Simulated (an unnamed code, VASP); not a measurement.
**SiAs3: VASP beside the unnamed code**

The input INCAR:

```
SYSTEM = SiAs3
  ALGO = Fast
  EDIFF = 1E-6
  EDIFFG = -0.01
  ENCUT = 600
  GGA = PE
  IBRION = 2
  ISIF = 3
  ISMEAR = 0
  LASPH = .True.
  LCHARG = .False.
  LREAL = .False.
  LWAVE = .False.
  NELM = 60
  NSW = 100
  PREC = Accurate
  SIGMA = 0.1
```

Contents of KPOINTS:

```
k-points
0
Gamma
  12 12 12
  0 0 0
```

Contents of POSCAR:

```
SiAs3
1.0
    4.2272318873      0.0000000000      0.0000000000
    0.0000000000      4.2272318873      0.0000000000
    0.0000000000      0.0000000000      4.2272318873
Si As
1 3
Direct
    0.0000000000      0.0000000000      0.0000000000
    0.0000000000      0.5000000000      0.5000000000
    0.5000000000      0.0000000000      0.5000000000
    0.5000000000      0.5000000000      0.0000000000
```

Input for the unnamed code:

```yaml
crystal:
  lattice:
    - [4.2272318873, 0.0, 0.0]
    - [0.0, 4.2272318873, 0.0]
    - [0.0, 0.0, 4.2272318873]
  atoms:
    - { symbol: Si, position: [0.0, 0.0, 0.0] }
    - { symbol: As, position: [0.0, 0.5, 0.5] }
    - { symbol: As, position: [0.5, 0.0, 0.5] }
    - { symbol: As, position: [0.5, 0.5, 0.0] }
basis:
  ecutwfc: 420
kpoints:
  mp_grid: { grid: [12, 12, 12] }
hamiltonian:
  xc: pbe
scf:
  occupations: { method: gaussian, width: 0.1 }
output:
  forces: true
  stress: true
  eigenvalues: true
  write_density: true
  write_potential: true
  elf: true
  volumetric_format: npy
relax:
  adjacent_minimum: "off"
  f_tol: 0.01
  max_steps: 80
  cell: { stress_tol: 0.05 }
```

Alike in both runs: task relaxation of cell and atoms; functional PBE; k mesh 12 × 12 × 12; occupations gaussian, width 0.1 eV; no spin polarisation.

|  | VASP | unnamed code |
| --- | --- | --- |
| version | VASP 6.6.1 | unnamed code |
| potentials or method | VASP PAW PBE potentials, release 64 (Si, As) | scalar-relativistic, plane waves, PAW |
| plane-wave cutoff (eV) | 600 | 420 |
| valence electrons in the cell | 19 | 49 |

The unnamed code gave:

```
gap on the k mesh at the Fermi level, each at its own relaxed structure (eV)  : none
relaxed volume (Å³/atom)                                                      : 18.55
relaxed length of the cell vector where the two differ most in proportion (Å) : 4.202
```

Q: What did VASP give for the same quantities?

A: gap on the k mesh at the Fermi level, each at its own relaxed structure (eV): none; relaxed volume (Å³/atom): 18.56; relaxed length of the cell vector where the two differ most in proportion (Å): 4.203.

A gap of «none» marks a metal or a gap that the smearing closes. VASP's potentials hold 19 valence electrons a cell and the unnamed code's 49, so a difference there can come from the potentials and not from the codes.

Cost of the runs:

|  | VASP | unnamed code |
| --- | --- | --- |
| wall time | not given | 47 s |
| run on | 1 core | 1 thread |
| processor | virtual AMD Turin | Arm Neoverse V1 |
| launch command | `mpirun -np 1 vasp_std > vasp.out` | `dft run input.yaml --threads 1 --pin off --max-ram 2560MiB --backend cpu --events-out ev --progress --plain --runs-dir out` |

Each run was timed once on a host shared with other jobs, which can slow it. The unnamed code's time covers its whole relaxation, of 4 steps. The unnamed code was a development build. These times show the scale of the cost.
